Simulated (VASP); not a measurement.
# ZrF (Pm-3m) in VASP: a series of runs

The runs below take ZrF through single point, with PBE.

Program: VASP 6.6.1. These are calculated values, not measurements. Logs are shortened: lines on timing, memory, paths and dates and some standing lists are left out, and cuts for length are marked.

### 1 The cell of the first run

It takes space group Pm-3m (No. 221, cubic). The conventional cell has a = 3.115 Å, b = 3.115 Å, c = 3.115 Å, α = 90.00°, β = 90.00°, γ = 90.00°. Zr (site symmetry m-3m) has 8 F at 2.70 Å and 6 Zr at 3.12 Å within 3.6 Å. F (site symmetry m-3m) has 8 Zr at 2.70 Å and 6 F at 3.12 Å within 3.6 Å.

The cell was generated, and may not be a known phase.

### 2 Single point, PBE, collinear spin

INCAR reads:

```
SYSTEM = ZrF
  ALGO = Normal
  EDIFF = 1E-6
  ENCUT = 600
  GGA = PE
  GGA_COMPAT = .FALSE.
  ISIF = 2
  ISMEAR = 0
  ISPIN = 2
  LASPH = .TRUE.
  LCHARG = .FALSE.
  LMAXMIX = 4
  LORBIT = 11
  LREAL = .FALSE.
  LWAVE = .FALSE.
  MAGMOM = 1 0
  NBANDS = 20
  NELM = 200
  PREC = Accurate
  SIGMA = 0.1
```

KPOINTS reads:

```
k-points
0
G
  6 6 6
  0 0 0
```

POSCAR reads:

```
ZrF
1.0
    3.1152472219      0.0000000000      0.0000000000
    0.0000000000      3.1152472219      0.0000000000
    0.0000000000      0.0000000000      3.1152472219
Zr F
1 1
Direct
    0.0000000000      0.0000000000      0.0000000000
    0.5000000000      0.5000000000      0.5000000000
```

Potentials or basis: VASP PAW PBE potentials, release 64 (Zr_sv, F).

Launch:

```console
$ cat potpaw_PBE.64/Zr_sv/POTCAR potpaw_PBE.64/F/POTCAR > POTCAR
$ mpirun -np 1 vasp_std > vasp.out
```

OUTCAR:

```text
SYSTEM = ZrF
   EDIFF = 1E-6
   ENCUT = 600
   GGA = PE
   ISIF = 2
   ISMEAR = 0
   ISPIN = 2
   LASPH = .TRUE.
   LORBIT = 11
   LREAL = .FALSE.
   NELM = 200
   PREC = Accurate

 ion  position               nearest neighbor table
   1  0.000  0.000  0.000-   2 2.70   2 2.70   2 2.70   2 2.70   2 2.70   2 2.70   2 2.70   2 2.70

   2  0.500  0.500  0.500-   1 2.70   1 2.70   1 2.70   1 2.70   1 2.70   1 2.70   1 2.70   1 2.70

  LATTYP: Found a simple cubic cell.
 ALAT       =     3.1152472219

  Lattice vectors:

 A1 = (   3.1152472219,   0.0000000000,   0.0000000000)
 A2 = (   0.0000000000,   3.1152472219,   0.0000000000)
 A3 = (   0.0000000000,   0.0000000000,   3.1152472219)

Analysis of symmetry for initial positions (statically):
=====================================================================
 Subroutine PRICEL returns:
 Original cell was already a primitive cell.

 Routine SETGRP: Setting up the symmetry group for a
 simple cubic supercell.

 Subroutine GETGRP returns: Found 48 space group operations
 (whereof 48 operations were pure point group operations)
 out of a pool of 48 trial point group operations.

The static configuration has the point symmetry O_h .

Analysis of symmetry for dynamics (positions and initial velocities):
=====================================================================
 Subroutine PRICEL returns:
 Original cell was already a primitive cell.

 Routine SETGRP: Setting up the symmetry group for a
 simple cubic supercell.

 Subroutine GETGRP returns: Found 48 space group operations
 (whereof 48 operations were pure point group operations)
 out of a pool of 48 trial point group operations.

The dynamic configuration has the point symmetry O_h .

Analysis of structural, dynamic, and magnetic symmetry:
=====================================================================
 Subroutine PRICEL returns:
 Original cell was already a primitive cell.

 Routine SETGRP: Setting up the symmetry group for a
 simple cubic supercell.

 Subroutine GETGRP returns: Found 48 space group operations
 (whereof 48 operations were pure point group operations)
 out of a pool of 48 trial point group operations.

The overall configuration has the point symmetry O_h .

 Subroutine INISYM returns: Found 48 space group operations
 (whereof 48 operations are pure point group operations),
 and found     1 'primitive' translations

----------------------------------------------------------------------------------------

                                     Primitive cell

  volume of cell :      30.2327

  direct lattice vectors                    reciprocal lattice vectors
     3.115247222  0.000000000  0.000000000     0.321001811  0.000000000  0.000000000
     0.000000000  3.115247222  0.000000000     0.000000000  0.321001811  0.000000000
     0.000000000  0.000000000  3.115247222     0.000000000  0.000000000  0.321001811

  length of vectors
     3.115247222  3.115247222  3.115247222     0.321001811  0.321001811  0.321001811

  position of ions in fractional coordinates (direct lattice)
     0.000000000  0.000000000  0.000000000
     0.500000000  0.500000000  0.500000000

  ion indices of the primitive-cell ions
   primitive index   ion index
                 1           1
                 2           2

----------------------------------------------------------------------------------------

 KPOINTS: k-points

Automatic generation of k-mesh.
 Grid dimensions read from file:
 generate k-points for:    6    6    6

 Generating k-lattice:

  Cartesian coordinates                     Fractional coordinates (reciprocal lattice)
     0.053500302  0.000000000  0.000000000     0.166666667  0.000000000  0.000000000
     0.000000000  0.053500302  0.000000000     0.000000000  0.166666667  0.000000000
     0.000000000  0.000000000  0.053500302     0.000000000  0.000000000  0.166666667

  Length of vectors
     0.053500302  0.053500302  0.053500302

  Shift w.r.t. Gamma in fractional coordinates (k-lattice)
     0.000000000  0.000000000  0.000000000

 Subroutine IBZKPT returns following result:
 ===========================================

 Found     20 irreducible k-points:

 Following reciprocal coordinates:
            Coordinates               Weight
  0.000000  0.000000  0.000000      1.000000
  0.166667  0.000000  0.000000      6.000000
  0.333333  0.000000  0.000000      6.000000
  0.500000  0.000000  0.000000      3.000000
  0.166667  0.166667  0.000000     12.000000
  0.333333  0.166667  0.000000     24.000000
[... 12 lines left out ...]
  0.500000  0.500000  0.333333      6.000000
  0.500000  0.500000  0.500000      1.000000
   k-points           NKPTS =     20   k-points in BZ     NKDIM =     20   number of bands    NBANDS=     20
   number of dos      NEDOS =    301   number of ions     NIONS =      2
   total plane-waves  NPLWV =  21952
   dimension x,y,z NGX =    28 NGY =   28 NGZ =   28
   dimension x,y,z NGXF=    56 NGYF=   56 NGZF=   56
   ions per type =               1   1
   NGX,Y,Z   is equivalent  to a cutoff of  14.94, 14.94, 14.94 a.u.
   NGXF,Y,Z  is equivalent  to a cutoff of  29.88, 29.88, 29.88 a.u.
 SYSTEM =  ZrF
   PREC   = accura    normal or accurate (medium, high low for compatibility)
   ISTART =      0    job   : 0-new  1-cont  2-samecut
   ICHARG =      2    charge: 1-file 2-atom 10-const
   ISPIN  =      2    spin polarized calculation?
   LNONCOLLINEAR =      F non collinear calculations
   LSORBIT =      F    spin-orbit coupling
   LASPH  =      T    aspherical Exc in radial PAW
   ENCUT  =  600.0 eV  44.10 Ry    6.64 a.u.   6.22  6.22  6.22*2*pi/ulx,y,z
   NELM   =    200;   NELMIN=  2; NELMDL= -5     # of ELM steps
   EDIFF  = 0.1E-05   stopping-criterion for ELM
   LREAL  =      F    real-space projection
   EDIFFG = 0.1E-04   stopping-criterion for IOM
   NSW    =      0    number of steps for IOM
   IBRION =     -1    ionic relax: 0-MD 1-quasi-New 2-CG
   NFREE  =      0    steps in history (QN), initial steepest desc. (CG)
   ISIF   =      2    stress and relaxation
   ISYM   =      2    0-nonsym 1-usesym 2-fastsym
   POTIM  = 0.5000    time-step for ionic-motion
   TEBEG  =    0.0;   TEEND  =   0.0 temperature during run
   PSTRESS=    0.0 pullay stress
   NELECT =      19.0000    total number of electrons
   NUPDOWN=      -1.0000    fix difference up-down
   EMIN   =  10.00;   EMAX   =-10.00  energy-range for DOS
   EFERMI =   0.00;   METHOD = LEGACY
   ISMEAR =     0;   SIGMA  =   0.10  broadening in eV -4-tet -1-fermi 0-gaus
   EFERMI_NEDOS =   21; number of points for ismear=-14 and -15
   IALGO  =     38    algorithm
   IMIX   =      4    mixing-type and parameters
     AMIX     =   0.40;   BMIX     =  1.00
     AMIX_MAG =   1.60;   BMIX_MAG =  1.00
  volume/ion in A,a.u.               =      15.12       102.01
  Fermi-wavevector in a.u.,A,eV,Ry     =   1.402276  2.649917 26.754198  1.966378
  Thomas-Fermi vector in A             =   2.525054
   LORBIT       =     11    0 simple, 1 ext, 2 COOP (PROOUT), +10 PAW based schemes
   GGA     = PE    functional components
   LHFCALC =     F    Hartree Fock is set to
   AEXX    =    0.0000 exact exchange contribution
   IVDW    =     0    specifies the selected vdW correction
   LEPSILON=     F    determine dielectric tensor
   LRPA    =     F    only Hartree local field effects (RPA)
 spin polarized calculation
 Gauss-broadening in eV      SIGMA  =   0.10
  energy-cutoff  :      600.00
  volume of cell :       30.23
 maximum number of plane-waves:      1024
 NGX is ok and might be reduce to    28

 number of electron      18.9999998 magnetization      -0.0034806

 number of electron      18.9999998 magnetization       0.0000909

 Free energy of the ion-electron system (eV)
  ---------------------------------------------------
  ext. energy  EPLUGINS =         0.00000000
  ---------------------------------------------------
  free energy    TOTEN  =       -12.31018659 eV

  energy without entropy =      -12.30220399  energy(sigma->0) =      -12.30619529

 E-fermi :   9.0534     XC(G=0): -11.1859

 val. band max:        9.0184675249   @ k =   0.3333   0.1667   0.0000
 cond. band min:       9.1733986408   @ k =   0.3333   0.3333   0.1667
 fundamental gap:      0.1549311160
 Fermi energy:         9.0533885412

 spin component 1

 k-point     1 :       0.0000    0.0000    0.0000
  band No.  band energies     occupation
      1     -40.3861      1.00000
      2     -18.1127      1.00000
      3     -18.1127      1.00000
      4     -18.1127      1.00000
      5     -16.9802      1.00000
      6       1.9930      1.00000
[... 12 lines left out ...]
     19      24.0459      0.00000
     20      27.0343      0.00000
[... 415 lines left out ...]
 k-point    20 :       0.5000    0.5000    0.5000
  band No.  band energies     occupation
      1     -40.1874      1.00000
      2     -18.6096      1.00000
      3     -18.6096      1.00000
      4     -18.6096      1.00000
      5     -16.6574      1.00000
      6       0.4858      1.00000
[... 12 lines left out ...]
     19      26.2245      0.00000
     20      26.2245      0.00000
 Fermi energy:         9.0533885412

 spin component 2

 k-point     1 :       0.0000    0.0000    0.0000
  band No.  band energies     occupation
      1     -40.3860      1.00000
      2     -18.1127      1.00000
      3     -18.1127      1.00000
      4     -18.1126      1.00000
      5     -16.9802      1.00000
      6       1.9930      1.00000
[... 12 lines left out ...]
     19      24.0460      0.00000
     20      27.0343      0.00000
[... 415 lines left out ...]
 k-point    20 :       0.5000    0.5000    0.5000
  band No.  band energies     occupation
      1     -40.1873      1.00000
      2     -18.6096      1.00000
      3     -18.6096      1.00000
      4     -18.6096      1.00000
      5     -16.6574      1.00000
      6       0.4858      1.00000
[... 12 lines left out ...]
     19      26.2246      0.00000
     20      26.2246      0.00000

------------------------ aborting loop because EDIFF is reached ----------------------------------------

  FORCE on cell =-STRESS in cart. coord.  units (eV):
  Direction    XX          YY          ZZ          XY          YZ          ZX
  --------------------------------------------------------------------------------------
  -------------------------------------------------------------------------------------
  Total       -0.0304677     -0.0304677     -0.0304677     -0.0000000     -0.0000000     -0.0000000
  in kB       -1.6146264     -1.6146264     -1.6146264     -0.0000000     -0.0000000     -0.0000000
  external PRESSURE =      -1.6146264 kB  Pullay stress =       0.0000000 kB

 VOLUME and BASIS-vectors are now :
 -----------------------------------------------------------------------------
  energy-cutoff  :      600.00
  volume of cell :       30.23
      direct lattice vectors                 reciprocal lattice vectors
     3.115247222  0.000000000  0.000000000     0.321001811  0.000000000  0.000000000
     0.000000000  3.115247222  0.000000000     0.000000000  0.321001811  0.000000000
     0.000000000  0.000000000  3.115247222     0.000000000  0.000000000  0.321001811

 POSITION                                       TOTAL-FORCE (eV/Angst)
 -----------------------------------------------------------------------------------
      0.00000      0.00000      0.00000         0.000000      0.000000      0.000000
      1.55762      1.55762      1.55762         0.000000      0.000000      0.000000
 -----------------------------------------------------------------------------------
    total drift:                                0.000000      0.000000      0.000000

  FREE ENERGIE OF THE ION-ELECTRON SYSTEM (eV)
  ---------------------------------------------------
  free  energy   TOTEN  =       -12.3101865866 eV

  energy  without entropy=      -12.3022039866  energy(sigma->0) =      -12.30619529

 total charge

# of ion       s       p       d       tot
------------------------------------------
    1        2.182   5.907   1.807   9.896
    2        1.762   4.253   0.000   6.014
--------------------------------------------------
tot          3.944  10.160   1.807  15.910

 magnetization (x)

# of ion       s       p       d       tot
------------------------------------------
    1        0.000   0.000   0.000   0.000
    2       -0.000   0.000   0.000   0.000
--------------------------------------------------
tot          0.000   0.000   0.000   0.000
```

Wall time 38 s (1 thread of Intel Xeon (Emerald Rapids), shared host); peak memory 0.18 GiB.

What came out:

| Quantity | Value |
| --- | --- |
| Free energy | -12.3102 eV |
| Pressure | -0.2 GPa |
| Net moment | 0.00 μB per cell |
| Valence electrons inside the program's atomic spheres | Zr 9.90; F 6.01 |

Levels at points of the mesh, in eV from the Fermi level:
Spin up:
```tsv
k point	band 7	band 8	band 9	band 10	band 11	band 12	band 13	band 14
(0.00, 0.00, 0.00)	-7.06	-7.06	-2.58	-2.19	-2.19	3.63	3.63	3.63
(0.50, 0.00, 0.00)	-7.25	-7.25	-1.42	0.23	2.46	2.46	2.98	3.93
(0.50, 0.50, 0.00)	-7.94	-6.92	-1.34	-1.13	1.70	1.70	5.24	6.55
(0.50, 0.50, 0.50)	-8.57	-8.57	1.15	1.15	1.15	5.40	5.40	6.86
```
Spin down:
```
           k point  band 8  band 9  band 10  band 11  band 12  band 13
(0.00, 0.00, 0.00)   -7.06   -2.58    -2.19    -2.19     3.63     3.63
(0.50, 0.00, 0.00)   -7.25   -1.42     0.23     2.46     2.46     2.98
(0.50, 0.50, 0.00)   -6.92   -1.34    -1.13     1.70     1.70     5.24
(0.50, 0.50, 0.50)   -8.57    1.15     1.15     1.15     5.40     5.40
```

### 3 Single point, PBE

This run uses another cell than the first one, of 15.25 Å³/atom.

INCAR reads:

```
ALGO = Normal ; EDIFF = 1E-6
ENCUT = 600 ; GGA = PE
GGA_COMPAT = False ; ISIF = 2
ISMEAR = 0 ; LASPH = True
LCHARG = False ; LREAL = False
LWAVE = False ; NBANDS = 16
NELM = 120 ; PREC = Accurate
SIGMA = 0.1
```

KPOINTS reads:

```
k-points
0
Gamma
  18 18 18
```

POSCAR reads:

```
ZrF
1.0
    3.1241698620      0.0000000000      0.0000000000
    0.0000000000      3.1241698620      0.0000000000
    0.0000000000      0.0000000000      3.1241698620
Zr F
1 1
Direct
    0.0000000000      0.0000000000      0.0000000000
    0.5000000000      0.5000000000      0.5000000000
```

Potentials or basis: VASP PAW PBE potentials, release 64 (Zr_sv, F).

Launch:

```console
$ cat potpaw_PBE.64/Zr_sv/POTCAR potpaw_PBE.64/F/POTCAR > POTCAR
$ mpirun -np 1 vasp_std > vasp.out
```

Run time: 2.3 min. Hardware: 1 thread of Intel Xeon (Emerald Rapids), shared host; peak memory 0.26 GiB.

The run converged. Its results:

```
Free energy            : -12.2859 eV
Pressure               : -0.1 GPa
Band gap on the k mesh : zero (an odd number of electrons rules out a gap without spin polarisation)
```

Levels at points of the mesh, in eV from the Fermi level:
```tsv
k point	band 7	band 8	band 9	band 10	band 11	band 12	band 13	band 14
(0.00, 0.00, 0.00)	-7.03	-7.03	-2.71	-2.30	-2.30	3.44	3.44	3.44
(0.50, 0.00, 0.00)	-7.21	-7.21	-1.55	0.11	2.29	2.29	2.82	3.73
(0.50, 0.50, 0.00)	-7.92	-6.89	-1.47	-1.25	1.54	1.54	5.02	6.38
(0.50, 0.50, 0.50)	-8.54	-8.54	1.02	1.02	1.02	5.17	5.17	6.68
```

Caveat: an odd number of electrons without spin polarisation forces a metal; a magnetic or distorted state may lie lower.

The gap in the log of VASP goes by the Fermi energy; the results here count the filled bands.